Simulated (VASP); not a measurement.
# Si2Ni (I4/mmm) in VASP: further runs

Aim: see how the results for Si2Ni move with the level of theory and the settings. Levels: PBE, PBE+U. Tasks: single point.

All numbers are computed with VASP 6.6.1; they aren't measurements. Logs are shortened: lines on timing, memory, paths and dates and some standing lists are left out, and cuts for length are marked.

## Step 1: The cell of the first run

The structure is tetragonal, space group I4/mmm (No. 139). Conventional cell: a = 3.851 Å, b = 3.851 Å, c = 5.529 Å, α = 90.00°, β = 90.00°, γ = 90.00°. Within 3.1 Å of Si (site symmetry -4m2) lie 4 Ni at 2.37 Å and 6 Si at 2.72 to 2.76 Å. Within 3.1 Å of Ni (site symmetry 4/mmm) lie 8 Si at 2.37 Å.

## Step 2: Single point, PBE

Contents of INCAR:

```
SYSTEM = Si2Ni
PREC     = Accurate       ! precision mode
ENCUT    = 600            ! plane-wave cutoff, eV
EDIFF    = 1E-6           ! SCF threshold, eV
ISMEAR   = 0              ! smearing method
SIGMA    = 0.15           ! smearing width, eV
LREAL    = .False.        ! projectors in reciprocal space
LASPH    = .True.         ! aspherical terms in the spheres
NELM     = 120            ! most SCF steps
ALGO     = Normal         ! electronic algorithm
ISIF     = 2              ! what is computed and relaxed
LWAVE    = .False.        ! write WAVECAR
LCHARG   = .False.        ! write CHGCAR
GGA      = PE             ! functional
NBANDS   = 16             ! bands
GGA_COMPAT= .False.
```

Contents of KPOINTS:

```
Automatic mesh
0
Gamma
  16 16 16
  0 0 0
```

Contents of POSCAR:

```
Si2Ni
1.0
    0.0000000000      2.7234129054      2.7642640990
    2.7234129054      0.0000000000      2.7642640990
    2.7234129054      2.7234129054      0.0000000000
Si Ni
2 1
Direct
    0.2500000000      0.2500000000      0.2500000000
    0.7500000000      0.7500000000      0.7500000000
    0.0000000000      0.0000000000      0.0000000000
```

Potentials or basis: VASP PAW PBE potentials, release 64 (Si, Ni).

The run is started by

```sh
$ cat potpaw_PBE.64/Si/POTCAR potpaw_PBE.64/Ni/POTCAR > POTCAR
$ mpirun -np 1 vasp_std > vasp.out
```

OUTCAR:

```text
SYSTEM = Si2Ni
   PREC = Accurate
   ENCUT = 600
   EDIFF = 1E-6
   ISMEAR = 0
   LREAL = .False.
   LASPH = .True.
   NELM = 120
   ISIF = 2
   GGA = PE

 ion  position               nearest neighbor table
   1  0.250  0.250  0.250-   3 2.37   3 2.37   3 2.37   3 2.37   2 2.72   2 2.72   2 2.72   2 2.72
                             2 2.76   2 2.76
   2  0.750  0.750  0.750-   3 2.37   3 2.37   3 2.37   3 2.37   1 2.72   1 2.72   1 2.72   1 2.72
                             1 2.76   1 2.76
   3  0.000  0.000  0.000-   2 2.37   2 2.37   2 2.37   1 2.37   2 2.37   1 2.37   1 2.37   1 2.37

  LATTYP: Found a body centered tetragonal cell.
 ALAT       =     3.8514874668
 C/A-ratio  =     1.4354267658

  Lattice vectors:

 A1 = (  -2.7234129054,   0.0000000000,   2.7642640990)
 A2 = (   2.7234129054,   0.0000000000,   2.7642640990)
 A3 = (   0.0000000000,   2.7234129054,  -2.7642640990)

Analysis of symmetry for initial positions (statically):
=====================================================================
 Subroutine PRICEL returns:
 Original cell was already a primitive cell.

 Routine SETGRP: Setting up the symmetry group for a
 body centered tetragonal supercell.

 Subroutine GETGRP returns: Found 16 space group operations
 (whereof 16 operations were pure point group operations)
 out of a pool of 16 trial point group operations.

The static configuration has the point symmetry D_4h.

Analysis of symmetry for dynamics (positions and initial velocities):
=====================================================================
 Subroutine PRICEL returns:
 Original cell was already a primitive cell.

 Routine SETGRP: Setting up the symmetry group for a
 body centered tetragonal supercell.

 Subroutine GETGRP returns: Found 16 space group operations
 (whereof 16 operations were pure point group operations)
 out of a pool of 16 trial point group operations.

The dynamic configuration has the point symmetry D_4h.

 Subroutine INISYM returns: Found 16 space group operations
 (whereof 16 operations are pure point group operations),
 and found     1 'primitive' translations

----------------------------------------------------------------------------------------

                                     Primitive cell

  volume of cell :      41.0050

  direct lattice vectors                    reciprocal lattice vectors
     0.000000000  2.723412905  2.764264099    -0.183593167  0.183593167  0.180879967
     2.723412905  0.000000000  2.764264099     0.183593167 -0.183593167  0.180879967
[... 85 lines left out ...]
   ENCUT  =  600.0 eV  44.10 Ry    6.64 a.u.   7.75  7.75  7.69*2*pi/ulx,y,z
   NELM   =    120;   NELMIN=  2; NELMDL= -5     # of ELM steps
   EDIFF  = 0.1E-05   stopping-criterion for ELM
   LREAL  =      F    real-space projection
   EDIFFG = 0.1E-04   stopping-criterion for IOM
   NSW    =      0    number of steps for IOM
   IBRION =     -1    ionic relax: 0-MD 1-quasi-New 2-CG
   NFREE  =      0    steps in history (QN), initial steepest desc. (CG)
   ISIF   =      2    stress and relaxation
   ISYM   =      2    0-nonsym 1-usesym 2-fastsym
   POTIM  = 0.5000    time-step for ionic-motion
   TEBEG  =    0.0;   TEEND  =   0.0 temperature during run
   PSTRESS=    0.0 pullay stress
   NELECT =      18.0000    total number of electrons
   NUPDOWN=      -1.0000    fix difference up-down
   EMIN   =  10.00;   EMAX   =-10.00  energy-range for DOS
   EFERMI =   0.00;   METHOD = LEGACY
   ISMEAR =     0;   SIGMA  =   0.15  broadening in eV -4-tet -1-fermi 0-gaus
   EFERMI_NEDOS =   21; number of points for ismear=-14 and -15
   IALGO  =     38    algorithm
   IMIX   =      4    mixing-type and parameters
     AMIX     =   0.40;   BMIX     =  1.00
     AMIX_MAG =   1.60;   BMIX_MAG =  1.00
  volume/ion in A,a.u.               =      13.67        92.24
  Fermi-wavevector in a.u.,A,eV,Ry     =   1.244190  2.351179 21.061950  1.548010
  Thomas-Fermi vector in A             =   2.378468
   LORBIT       =      0    0 simple, 1 ext, 2 COOP (PROOUT), +10 PAW based schemes
   GGA     = PE    functional components
   LHFCALC =     F    Hartree Fock is set to
   AEXX    =    0.0000 exact exchange contribution
   IVDW    =     0    specifies the selected vdW correction
   LEPSILON=     F    determine dielectric tensor
   LRPA    =     F    only Hartree local field effects (RPA)
 non-spin polarized calculation
 Gauss-broadening in eV      SIGMA  =   0.15
  energy-cutoff  :      600.00
  volume of cell :       41.00
 maximum number of plane-waves:      1391
   NGX = 15   NGY = 15   NGZ = 15

 number of electron      17.9999994 magnetization

 Free energy of the ion-electron system (eV)
  ---------------------------------------------------
  ext. energy  EPLUGINS =         0.00000000
  ---------------------------------------------------
  free energy    TOTEN  =       -17.36843949 eV

  energy without entropy =      -17.35778298  energy(sigma->0) =      -17.36311123

 E-fermi :   9.8671     XC(G=0): -11.4154

 val. band max:        9.8665747635   @ k =  -0.1250   0.3125   0.2500
 cond. band min:       9.8680405477   @ k =  -0.1875   0.0000   0.1875
 fundamental gap:      0.0014657842
 Fermi energy:         9.8671304242

 k-point     1 :       0.0000    0.0000    0.0000
  band No.  band energies     occupation
      1      -3.5930      2.00000
      2       4.9305      2.00000
      3       4.9305      2.00000
      4       4.9816      2.00000
      5       6.5792      2.00000
      6       6.6201      2.00000
[... 433 lines left out ...]
      3       4.9890      2.00000
      4       4.9980      2.00000
      5       6.5639      2.00000
      6       6.5822      2.00000
[... 8 lines left out ...]
     15      14.1574      0.00000
     16      14.5382      0.00000

 [... further k-points ...]
[... 5 lines left out ...]
  --------------------------------------------------------------------------------------
  -------------------------------------------------------------------------------------
  Total       -0.5239447     -0.5239447     -0.6991977      0.0000000      0.0000000      0.0000000
  in kB      -20.4719658    -20.4719658    -27.3195821      0.0000000      0.0000000      0.0000000
  external PRESSURE =     -22.7545046 kB  Pullay stress =       0.0000000 kB

 VOLUME and BASIS-vectors are now :
 -----------------------------------------------------------------------------
  energy-cutoff  :      600.00
  volume of cell :       41.00
      direct lattice vectors                 reciprocal lattice vectors
     0.000000000  2.723412905  2.764264099    -0.183593167  0.183593167  0.180879967
     2.723412905  0.000000000  2.764264099     0.183593167 -0.183593167  0.180879967
     2.723412905  2.723412905  0.000000000     0.183593167  0.183593167 -0.180879967

 POSITION                                       TOTAL-FORCE (eV/Angst)
 -----------------------------------------------------------------------------------
      1.36171      1.36171      1.38213         0.000000      0.000000      0.000000
      4.08512      4.08512      4.14640        -0.000000     -0.000000     -0.000000
      0.00000      0.00000      0.00000        -0.000000     -0.000000     -0.000000
 -----------------------------------------------------------------------------------
    total drift:                                0.000000     -0.000000      0.000000

  FREE ENERGIE OF THE ION-ELECTRON SYSTEM (eV)
  ---------------------------------------------------
  free  energy   TOTEN  =       -17.3684394891 eV

  energy  without entropy=      -17.3577829795  energy(sigma->0) =      -17.36311123
```

OSZICAR:

```text
N       E                     dE             d eps       ncg     rms          rms(c)
DAV:   1     0.691869440737E+02    0.69187E+02   -0.84896E+03 11192   0.128E+03
DAV:   2    -0.156085851856E+02   -0.84796E+02   -0.77595E+02 12144   0.226E+02
DAV:   3    -0.192955814654E+02   -0.36870E+01   -0.36095E+01 14840   0.503E+01
DAV:   4    -0.193560866745E+02   -0.60505E-01   -0.60385E-01 13072   0.600E+00
DAV:   5    -0.193576474843E+02   -0.15608E-02   -0.15607E-02 14936   0.104E+00    0.161E+01
DAV:   6    -0.245302440459E+02   -0.51726E+01   -0.41734E+01 11528   0.151E+02    0.258E+01
DAV:   7    -0.175367800741E+02    0.69935E+01   -0.12510E+01 14016   0.931E+01    0.396E+00
DAV:   8    -0.174062365414E+02    0.13054E+00   -0.17398E+00 15072   0.215E+01    0.257E+00
DAV:   9    -0.173706040897E+02    0.35632E-01   -0.26329E-01 13432   0.873E+00    0.692E-01
DAV:  10    -0.173683735742E+02    0.22305E-02   -0.88303E-03 16240   0.174E+00    0.326E-01
DAV:  11    -0.173684084043E+02   -0.34830E-04   -0.11949E-03 14008   0.362E-01    0.422E-02
DAV:  12    -0.173684368860E+02   -0.28482E-04   -0.51001E-05 14928   0.470E-02    0.264E-02
DAV:  13    -0.173684391217E+02   -0.22357E-05   -0.24320E-05 12520   0.850E-02    0.747E-03
DAV:  14    -0.173684394891E+02   -0.36740E-06   -0.13380E-06 11136   0.104E-02
   1 F= -.17368439E+02 E0= -.17363111E+02  d E =-.106565E-01
```

stdout:

```text
POSCAR found type information on POSCAR SiNi
 POSCAR found :  2 types and       3 ions
 scaLAPACK will be used
 LDA part: xc-table for (Slater+PW92), standard interpolation
 POSCAR, INCAR and KPOINTS ok, starting setup
 FFT: planning ... GRIDC
 FFT: planning ... GRID_SOFT
 FFT: planning ... GRID
 WAVECAR not read
 entering main loop
```

It took 5 min on 1 thread of Oxide Virtual Turin-like, shared host; peak memory 0.36 GiB.

Results:

```yaml
Free_energy: -17.3684 eV
Pressure: -2.3 GPa
Band_gap_on_the_k_mesh: zero (bands 9 and 10 overlap by 2.12 eV)
```

Levels at points of the mesh, in eV from the Fermi level:
| k point | band 5 | band 6 | band 7 | band 8 | band 9 | band 10 | band 11 | band 12 | band 13 | band 14 |
| --- | --- | --- | --- | --- | --- | --- | --- | --- | --- | --- |
| (0.00, 0.00, 0.00) | -3.29 | -3.25 | -0.55 | 1.63 | 1.63 | 1.81 | 2.27 | 2.44 | 2.44 | 4.39 |
| (0.50, 0.00, 0.00) | -3.49 | -3.10 | -3.09 | -1.37 | -1.26 | 1.77 | 1.79 | 1.84 | 2.45 | 9.07 |
| (0.50, 0.50, 0.00) | -4.25 | -3.37 | -3.37 | -3.23 | -2.89 | -0.37 | 1.59 | 7.77 | 8.10 | 8.10 |
| (0.50, 0.00, 0.50) | -4.25 | -3.39 | -3.34 | -3.19 | -2.89 | -0.46 | 1.51 | 7.79 | 7.81 | 8.25 |

## Step 3: Single point, PBE+U

This run uses another cell than the first one, of 12.86 Å³/atom.

Contents of INCAR:

```
SYSTEM = Si2Ni
PREC = Accurate
ENCUT = 600
EDIFF = 1E-6
ISMEAR = -4
SIGMA = 0.15
LREAL = .False.
LASPH = .True.
NELM = 200
ALGO = Normal
ISIF = 2
LWAVE = .False.
LCHARG = .False.
LMAXMIX = 4
LDAU = .True.
LDAUTYPE = 2
LDAUL = -1 2
LDAUU = 0 5
LDAUJ = 0 0
LDAUPRINT = 1
GGA = PE
NBANDS = 16
GGA_COMPAT = .False.
```

KPOINTS is that of step 2.

Contents of POSCAR:

```
Si2Ni
1.0
    0.0000000000      2.6417105182      2.7642640990
    2.6417105182      0.0000000000      2.7642640990
    2.6417105182      2.6417105182      0.0000000000
Si Ni
2 1
Direct
    0.2500000000      0.2500000000      0.2500000000
    0.7500000000      0.7500000000      0.7500000000
    0.0000000000      0.0000000000      0.0000000000
```

Potentials or basis: VASP PAW PBE potentials, release 64 (Si, Ni).

The run is started by

```sh
$ cat potpaw_PBE.64/Si/POTCAR potpaw_PBE.64/Ni/POTCAR > POTCAR
$ mpirun -np 1 vasp_std > vasp.out
```

OUTCAR:

```text
SYSTEM = Si2Ni
   PREC = Accurate
   ENCUT = 600
   EDIFF = 1E-6
   ISMEAR = -4
   LREAL = .False.
   LASPH = .True.
   NELM = 200
   ISIF = 2
   GGA = PE

 ion  position               nearest neighbor table
   1  0.250  0.250  0.250-   3 2.32   3 2.32   3 2.32   3 2.32   2 2.64   2 2.64   2 2.64   2 2.64
                             2 2.76   2 2.76
   2  0.750  0.750  0.750-   3 2.32   3 2.32   3 2.32   3 2.32   1 2.64   1 2.64   1 2.64   1 2.64
                             1 2.76   1 2.76
   3  0.000  0.000  0.000-   2 2.32   2 2.32   2 2.32   1 2.32   2 2.32   1 2.32   1 2.32   1 2.32

  LATTYP: Found a body centered tetragonal cell.
 ALAT       =     3.7359428427
 C/A-ratio  =     1.4798214081

  Lattice vectors:

 A1 = (  -2.6417105182,   0.0000000000,   2.7642640990)
 A2 = (   2.6417105182,   0.0000000000,   2.7642640990)
 A3 = (   0.0000000000,   2.6417105182,  -2.7642640990)

Analysis of symmetry for initial positions (statically):
=====================================================================
 Subroutine PRICEL returns:
 Original cell was already a primitive cell.

 Routine SETGRP: Setting up the symmetry group for a
[... 205 lines left out ...]
  free energy    TOTEN  =       -14.37028189 eV

  energy without entropy =      -14.37028189  energy(sigma->0) =      -14.37028189

 E-fermi :  10.5096     XC(G=0): -11.6725

 val. band max:       10.6388823358   @ k =  -0.2500   0.0000   0.0625
 cond. band min:      10.2983635325   @ k =   0.1875   0.1875   0.0000
 fundamental gap:     -0.3405188033
 Fermi energy:        10.5095570197

 k-point     1 :       0.0000    0.0000    0.0000
  band No.  band energies     occupation
      1      -3.3094      2.00000
      2       4.7888      2.00000
      3       4.7888      2.00000
      4       4.9224      2.00000
      5       6.1404      2.00000
      6       6.2923      2.00000
[... 433 lines left out ...]
      3       4.8559      2.00000
      4       4.9468      2.00000
      5       6.1516      2.00000
      6       6.2419      2.00000
[... 8 lines left out ...]
     15      14.9304      0.00000
     16      15.2075      0.00000

 [... further k-points ...]
[... 5 lines left out ...]
  --------------------------------------------------------------------------------------
  -------------------------------------------------------------------------------------
  Total        0.6810029      0.6810029      0.0794834      0.0000000     -0.0000000      0.0000000
  in kB       28.2800106     28.2800106      3.3007073      0.0000000     -0.0000000      0.0000000
  external PRESSURE =      19.9535762 kB  Pullay stress =       0.0000000 kB

 VOLUME and BASIS-vectors are now :
 -----------------------------------------------------------------------------
  energy-cutoff  :      600.00
  volume of cell :       38.58
      direct lattice vectors                 reciprocal lattice vectors
     0.000000000  2.641710518  2.764264099    -0.189271306  0.189271306  0.180879967
     2.641710518  0.000000000  2.764264099     0.189271306 -0.189271306  0.180879967
     2.641710518  2.641710518  0.000000000     0.189271306  0.189271306 -0.180879967

 POSITION                                       TOTAL-FORCE (eV/Angst)
 -----------------------------------------------------------------------------------
      1.32086      1.32086      1.38213         0.000000      0.000000     -0.000000
      3.96257      3.96257      4.14640        -0.000000     -0.000000     -0.000000
      0.00000      0.00000      0.00000         0.000000     -0.000000      0.000000
 -----------------------------------------------------------------------------------
    total drift:                                0.000000     -0.000000      0.000000

  FREE ENERGIE OF THE ION-ELECTRON SYSTEM (eV)
  ---------------------------------------------------
  free  energy   TOTEN  =       -14.3702818865 eV

  energy  without entropy=      -14.3702818865  energy(sigma->0) =      -14.37028189
```

OSZICAR:

```text
N       E                     dE             d eps       ncg     rms          rms(c)
DAV:   1     0.750669788177E+02    0.75067E+02   -0.87020E+03 11208   0.131E+03
DAV:   2    -0.112276861686E+02   -0.86295E+02   -0.80214E+02 12464   0.234E+02
DAV:   3    -0.152163165577E+02   -0.39886E+01   -0.39415E+01 14408   0.565E+01
DAV:   4    -0.152695389639E+02   -0.53222E-01   -0.53199E-01 13320   0.593E+00
DAV:   5    -0.152706762113E+02   -0.11372E-02   -0.11372E-02 14568   0.913E-01    0.130E+01
DAV:   6    -0.161978106825E+02   -0.92713E+00   -0.12480E+01 11816   0.865E+01    0.119E+01
DAV:   7    -0.144142867968E+02    0.17835E+01   -0.44437E+00 14104   0.591E+01    0.359E+00
DAV:   8    -0.143897296887E+02    0.24557E-01   -0.30769E-01 14424   0.550E+00    0.166E+00
DAV:   9    -0.143695098178E+02    0.20220E-01   -0.67517E-02 13800   0.598E+00    0.334E-01
DAV:  10    -0.143700856078E+02   -0.57579E-03   -0.37615E-03 13064   0.551E-01    0.137E-01
DAV:  11    -0.143702728696E+02   -0.18726E-03   -0.22736E-04 13776   0.155E-01    0.141E-02
DAV:  12    -0.143702823515E+02   -0.94819E-05   -0.28012E-05 14008   0.490E-02    0.114E-02
DAV:  13    -0.143702818865E+02    0.46496E-06   -0.62185E-06 12920   0.430E-02
   1 F= -.14370282E+02 E0= -.14370282E+02  d E =0.000000E+00
```

It took 3.9 min on 1 thread of Oxide Virtual Turin-like, shared host; peak memory 0.36 GiB.

What came out:

| Item | Value |
| --- | --- |
| Free energy | -14.3703 eV |
| Pressure | 2.0 GPa |
| Band gap on the k mesh | zero (bands 9 and 10 overlap by 2.37 eV) |

Stress tensor (GPa, compression positive):
```
2.83 0.00 0.00
0.00 2.83 0.00
0.00 0.00 0.33
```

Eigenvalues of the final occupation matrices:
```tsv
site	spin	trace	eigenvalues
site 3 d	1	4.39	0.86 0.86 0.86 0.91 0.91
site 3 d	2	4.39	0.86 0.86 0.86 0.91 0.91
```

Caveat: U without spin polarisation on a metal has little footing; the U is typed as a test and isn't derived for this compound; tetrahedron occupations give inexact forces and stress in metals. Spin polarisation is off, so any magnetic state and its effect on volume and gap are missing.
